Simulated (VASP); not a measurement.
# Si2Mo (I4/mmm) in VASP: relaxation of cell and atoms with r2SCAN

Aim: the relaxation of cell and atoms of Si2Mo with r2SCAN.

All numbers are computed with VASP 6.6.1; they aren't measurements. Logs are shortened: lines on timing, memory, paths and dates and some standing lists are left out, and cuts for length are marked.

**1. The cell of the first run**

It takes space group I4/mmm (No. 139, tetragonal). The conventional cell has a = 3.166 Å, b = 3.166 Å, c = 7.696 Å, α = 90.00°, β = 90.00°, γ = 90.00°. Within 3.4 Å of Si (site symmetry 4mm) lie 9 Si at 2.54 to 3.17 Å and 5 Mo at 2.57 to 2.58 Å. Mo (site symmetry 4/mmm) has 10 Si at 2.57 to 2.58 Å and 4 Mo at 3.17 Å within 3.4 Å.

**2. Relaxation of cell and atoms, r2SCAN**

POSCAR reads:

```
Si2Mo
1.0
   -1.5832191559      1.5832191559      3.8478013287
    1.5832191559     -1.5832191559      3.8478013287
    1.5832191559      1.5832191559     -3.8478013287
Si Mo
2 1
Direct
    0.3348248948      0.3348248948      0.0000000000
    0.6651751052      0.6651751052      0.0000000000
    0.0000000000      0.0000000000      0.0000000000
```

INCAR.step1 reads:

```
PREC = Accurate
ENCUT = 600
ISMEAR = 0
SIGMA = 0.1
LREAL = F
LASPH = T
NELM = 80
GGA = PE
ALGO = Normal
EDIFF = 1E-4
LWAVE = T
LCHARG = F
```

INCAR.step2 reads:

```
PREC = Accurate
ENCUT = 600
EDIFF = 1E-7
ISMEAR = 0
SIGMA = 0.1
LREAL = F
LASPH = T
NELM = 80
ALGO = Normal
ISIF = 3
LWAVE = F
LCHARG = F
METAGGA = R2SCAN
LMIXTAU = T
IBRION = 2
NSW = 80
EDIFFG = -0.05
ISTART = 1
```

KPOINTS reads:

```
regular mesh
0
Gamma
  8 8 8
```

Potentials or basis: VASP PAW PBE potentials, release 64 (Si, Mo_sv).

On the command line:

```bash
$ cat potpaw_PBE.64/Si/POTCAR potpaw_PBE.64/Mo_sv/POTCAR > POTCAR
$ cp INCAR.step1 INCAR
$ mpirun -np 1 vasp_std > vasp.out
$ cp INCAR.step2 INCAR
$ mpirun -np 1 vasp_std > vasp.out
```

OUTCAR:

```text
PREC = Accurate
   ENCUT = 600
   EDIFF = 1E-7
   ISMEAR = 0
   LREAL = F
   LASPH = T
   NELM = 80
   ISIF = 3
   METAGGA = R2SCAN
   IBRION = 2
   NSW = 80
   EDIFFG = -0.05
   ISTART = 1

 ion  position               nearest neighbor table
   1  0.335  0.335  0.000-   2 2.54   3 2.57   3 2.57   3 2.57   3 2.57   3 2.58   2 2.59   2 2.59
                             2 2.59   2 2.59
   2  0.665  0.665  0.000-   1 2.54   3 2.57   3 2.57   3 2.57   3 2.57   3 2.58   1 2.59   1 2.59
                             1 2.59   1 2.59
   3  0.000  0.000  0.000-   2 2.57   2 2.57   2 2.57   1 2.57   1 2.57   1 2.57   2 2.57   1 2.57
                             1 2.58   2 2.58

  LATTYP: Found a body centered tetragonal cell.
 ALAT       =     3.1664383118
 C/A-ratio  =     2.4303655715

  Lattice vectors:

 A1 = (  -1.5832191559,   1.5832191559,   3.8478013287)
 A2 = (   1.5832191559,  -1.5832191559,   3.8478013287)
 A3 = (   1.5832191559,   1.5832191559,  -3.8478013287)

Analysis of symmetry for initial positions (statically):
=====================================================================
 Subroutine PRICEL returns:
 Original cell was already a primitive cell.

 Routine SETGRP: Setting up the symmetry group for a
 body centered tetragonal supercell.

 Subroutine GETGRP returns: Found 16 space group operations
 (whereof 16 operations were pure point group operations)
 out of a pool of 16 trial point group operations.

The static configuration has the point symmetry D_4h.

Analysis of symmetry for dynamics (positions and initial velocities):
=====================================================================
 Subroutine PRICEL returns:
 Original cell was already a primitive cell.

 Routine SETGRP: Setting up the symmetry group for a
 body centered tetragonal supercell.

 Subroutine GETGRP returns: Found 16 space group operations
 (whereof 16 operations were pure point group operations)
 out of a pool of 16 trial point group operations.

The dynamic configuration has the point symmetry D_4h.

 Subroutine INISYM returns: Found 16 space group operations
 (whereof 16 operations are pure point group operations),
 and found     1 'primitive' translations

----------------------------------------------------------------------------------------

                                     Primitive cell

  volume of cell :      38.5793

  direct lattice vectors                    reciprocal lattice vectors
    -1.583219156  1.583219156  3.847801329     0.000000000  0.315812248  0.129944339
     1.583219156 -1.583219156  3.847801329     0.315812248  0.000000000  0.129944339
     1.583219156  1.583219156 -3.847801329     0.315812248  0.315812248  0.000000000

  length of vectors
     4.451824441  4.451824441  4.451824441     0.341500962  0.341500962  0.446625964

  position of ions in fractional coordinates (direct lattice)
     0.334824895  0.334824895  0.000000000
     0.665175105  0.665175105  0.000000000
     0.000000000  0.000000000  0.000000000

  ion indices of the primitive-cell ions
   primitive index   ion index
                 1           1
                 2           2
                 3           3

----------------------------------------------------------------------------------------

 KPOINTS: regular mesh

Automatic generation of k-mesh.
 Grid dimensions read from file:
 generate k-points for:    8    8    8

 Generating k-lattice:

  Cartesian coordinates                     Fractional coordinates (reciprocal lattice)
     0.000000000  0.039476531  0.016243042     0.125000000  0.000000000  0.000000000
     0.039476531  0.000000000  0.016243042     0.000000000  0.125000000  0.000000000
     0.039476531  0.039476531  0.000000000     0.000000000  0.000000000  0.125000000

  Length of vectors
     0.042687620  0.042687620  0.055828245

  Shift w.r.t. Gamma in fractional coordinates (k-lattice)
     0.000000000  0.000000000  0.000000000

 Subroutine IBZKPT returns following result:
 ===========================================

 Found     59 irreducible k-points:

 Following reciprocal coordinates:
            Coordinates               Weight
  0.000000  0.000000  0.000000      1.000000
  0.125000  0.000000  0.000000      8.000000
  0.250000  0.000000  0.000000      8.000000
  0.375000  0.000000  0.000000      8.000000
  0.500000  0.000000  0.000000      4.000000
  0.125000  0.125000  0.000000      8.000000
[... 16 lines left out ...]
  0.250000  0.125000  0.125000     16.000000
  0.375000  0.125000  0.125000      8.000000
 [... further k-points ...]
   k-points           NKPTS =     59   k-points in BZ     NKDIM =     59   number of bands    NBANDS=     15
   number of dos      NEDOS =    301   number of ions     NIONS =      3
   total plane-waves  NPLWV =  46656
   dimension x,y,z NGX =    36 NGY =   36 NGZ =   36
   dimension x,y,z NGXF=    72 NGYF=   72 NGZF=   72
   ions per type =               2   1
   NGX,Y,Z   is equivalent  to a cutoff of  13.44, 13.44, 13.44 a.u.
   NGXF,Y,Z  is equivalent  to a cutoff of  26.89, 26.89, 26.89 a.u.
 SYSTEM =  unknown system
   PREC   = accura    normal or accurate (medium, high low for compatibility)
   ISTART =      1    job   : 0-new  1-cont  2-samecut
   ICHARG =      0    charge: 1-file 2-atom 10-const
   ISPIN  =      1    spin polarized calculation?
   LNONCOLLINEAR =      F non collinear calculations
   LSORBIT =      F    spin-orbit coupling
   LASPH  =      T    aspherical Exc in radial PAW
   ENCUT  =  600.0 eV  44.10 Ry    6.64 a.u.   8.89  8.89  8.89*2*pi/ulx,y,z
   NELM   =     80;   NELMIN=  2; NELMDL=  0     # of ELM steps
   EDIFF  = 0.1E-06   stopping-criterion for ELM
   LREAL  =      F    real-space projection
   EDIFFG = -.5E-01   stopping-criterion for IOM
   NSW    =     80    number of steps for IOM
   IBRION =      2    ionic relax: 0-MD 1-quasi-New 2-CG
   NFREE  =      1    steps in history (QN), initial steepest desc. (CG)
   ISIF   =      3    stress and relaxation
   ISYM   =      2    0-nonsym 1-usesym 2-fastsym
   POTIM  = 0.5000    time-step for ionic-motion
   TEBEG  =    0.0;   TEEND  =   0.0 temperature during run
   PSTRESS=    0.0 pullay stress
   NELECT =      22.0000    total number of electrons
   NUPDOWN=      -1.0000    fix difference up-down
   EMIN   =  10.00;   EMAX   =-10.00  energy-range for DOS
   EFERMI =   0.00;   METHOD = LEGACY
   ISMEAR =     0;   SIGMA  =   0.10  broadening in eV -4-tet -1-fermi 0-gaus
   EFERMI_NEDOS =   21; number of points for ismear=-14 and -15
   IALGO  =     38    algorithm
   IMIX   =      4    mixing-type and parameters
     AMIX     =   0.40;   BMIX     =  1.00
     AMIX_MAG =   1.60;   BMIX_MAG =  1.00
  volume/ion in A,a.u.               =      12.86        86.78
  Fermi-wavevector in a.u.,A,eV,Ry     =   1.357576  2.565447 25.075709  1.843013
  Thomas-Fermi vector in A             =   2.484483
   LORBIT       =      0    0 simple, 1 ext, 2 COOP (PROOUT), +10 PAW based schemes
   METAGGA = R2SCAN    functional components
   LHFCALC =     F    Hartree Fock is set to
   AEXX    =    0.0000 exact exchange contribution
   IVDW    =     0    specifies the selected vdW correction
   LEPSILON=     F    determine dielectric tensor
   LRPA    =     F    only Hartree local field effects (RPA)
 conjugate gradient relaxation of ions
 non-spin polarized calculation
 Gauss-broadening in eV      SIGMA  =   0.10
  energy-cutoff  :      600.00
  volume of cell :       38.58
 maximum number of plane-waves:      1301
   NGX = 17   NGY = 17   NGZ = 17

--------------------------------------- Ionic step        1  -------------------------------------------

 number of electron      22.0000000 magnetization

 Free energy of the ion-electron system (eV)
  ---------------------------------------------------
  ext. energy  EPLUGINS =         0.00000000
  ---------------------------------------------------
  free energy    TOTEN  =       -44.97195009 eV

  energy without entropy =      -44.97124729  energy(sigma->0) =      -44.97159869

------------------------ aborting loop because EDIFF is reached ----------------------------------------

  FORCE on cell =-STRESS in cart. coord.  units (eV):
  Direction    XX          YY          ZZ          XY          YZ          ZX
  --------------------------------------------------------------------------------------
  -------------------------------------------------------------------------------------
  Total        2.0489531      2.0489531      2.8855003      0.0000000     -0.0000000      0.0000000
  in kB       85.0918379     85.0918379    119.8331568      0.0000000     -0.0000000      0.0000000
  external PRESSURE =      96.6722775 kB  Pullay stress =       0.0000000 kB
[... 170 lines left out ...]
  energy  without entropy=      -45.0172973359  energy(sigma->0) =      -45.01764981

--------------------------------------- Ionic step        6  -------------------------------------------

 number of electron      22.0000000 magnetization

 Free energy of the ion-electron system (eV)
  ---------------------------------------------------
  ext. energy  EPLUGINS =         0.00000000
  ---------------------------------------------------
  free energy    TOTEN  =       -45.01839827 eV

  energy without entropy =      -45.01769273  energy(sigma->0) =      -45.01804550

 E-fermi :  12.2614     XC(G=0): -13.4007

 val. band max:       12.0361258906   @ k =   0.5000   0.5000   0.3750
 cond. band min:      12.3089685184   @ k =  -0.3750   0.5000   0.3750
 fundamental gap:      0.2728426278
 Fermi energy:        12.2613560728

 k-point     1 :       0.0000    0.0000    0.0000
  band No.  band energies     occupation
      1     -50.3273      2.00000
      2     -23.7696      2.00000
      3     -23.6797      2.00000
      4     -23.6797      2.00000
      5      -1.9011      2.00000
      6       5.5169      2.00000
      7       8.8353      2.00000
      8       9.1792      2.00000
      9       9.4741      2.00000
     10       9.4741      2.00000
     11      12.6328      0.00000
     12      15.6991      0.00000
     13      15.7451      0.00000
     14      15.9459      0.00000
     15      15.9459      0.00000
[... 397 lines left out ...]
 k-point    24 :       0.3750    0.1250    0.1250
  band No.  band energies     occupation
      1     -50.2966      2.00000
      2     -23.9364      2.00000
      3     -23.7843      2.00000
      4     -23.7324      2.00000
      5       2.4988      2.00000
      6       3.1279      2.00000
      7       6.2629      2.00000
      8       8.2925      2.00000
      9       8.9994      2.00000
     10      10.2496      2.00000
     11      10.3073      2.00000
     12      12.9020      0.00000
     13      14.7342      0.00000
     14      15.8897      0.00000
     15      16.6433      0.00000

 [... further k-points ...]

------------------------ aborting loop because EDIFF is reached ----------------------------------------

  FORCE on cell =-STRESS in cart. coord.  units (eV):
  Direction    XX          YY          ZZ          XY          YZ          ZX
  --------------------------------------------------------------------------------------
  -------------------------------------------------------------------------------------
  Total        0.0233327      0.0233327      0.0686876      0.0000000     -0.0000000      0.0000000
  in kB        0.9319588      0.9319588      2.7435322      0.0000000     -0.0000000      0.0000000
  external PRESSURE =       1.5358166 kB  Pullay stress =       0.0000000 kB
[... 18 lines left out ...]
  FREE ENERGIE OF THE ION-ELECTRON SYSTEM (eV)
  ---------------------------------------------------
  free  energy   TOTEN  =       -45.0183982694 eV

  energy  without entropy=      -45.0176927348  energy(sigma->0) =      -45.01804550

 reached required accuracy - stopping structural energy minimisation
```

It took 28 min on 1 thread of Intel Xeon 8259CL, shared host; peak memory 0.25 GiB.

What came out:

* Free energy: -45.0184 eV
* Relaxed volume: 13.37 Å³/atom
* Relaxed cell: a = 4.517 Å, b = 4.517 Å, c = 4.517 Å, α = 138.46°, β = 138.46°, γ = 60.20°
* Space group after relaxing (to 0.1 Å): I4/mmm (No. 139)
* Energy gained by relaxing: 15.5 meV/atom
* Ionic steps: 6
* Pressure after relaxing: 0.2 GPa
* Largest force after relaxing: 0.012 eV/Å
* Band gap on the k mesh: zero (bands 11 and 12 overlap by 1.04 eV)

Forces in eV/Å, atoms in the order of the input:
```
Si   0.000  0.000  0.012
Si   0.000  0.000 -0.012
Mo   0.000  0.000  0.000
```

Stress tensor (GPa, compression positive):
```
0.09 0.00 0.00
0.00 0.09 0.00
0.00 0.00 0.27
```

The path:
```tsv
step	energy change (eV)	largest force (eV/Å)	pressure (GPa)	volume (Å³)
1	0.0000	0.0222	9.67	38.58
2	0.0921	0.2818	-13.61	43.07
3	-0.0460	0.0930	-0.18	40.15
4	-0.0461	0.0907	0.01	40.12
5	-0.0461	0.0885	0.19	40.09
6	-0.0464	0.0117	0.15	40.11
```

Final structure:
```
Si Mo
1.0
    -1.60184    1.60184    3.90824
     1.60184   -1.60184    3.90824
     1.60184    1.60184   -3.90824
Si Mo
2 1
Direct
  0.33525 0.33525 0.00000
  0.66475 0.66475 0.00000
  0.00000 0.00000 0.00000
```

Caveat: the PAW data sets were made with another functional, which shifts forces and pressure a little. Zero-point motion and thermal expansion aren't in these numbers.

The gap in the log of VASP goes by the Fermi energy; the results here count the filled bands.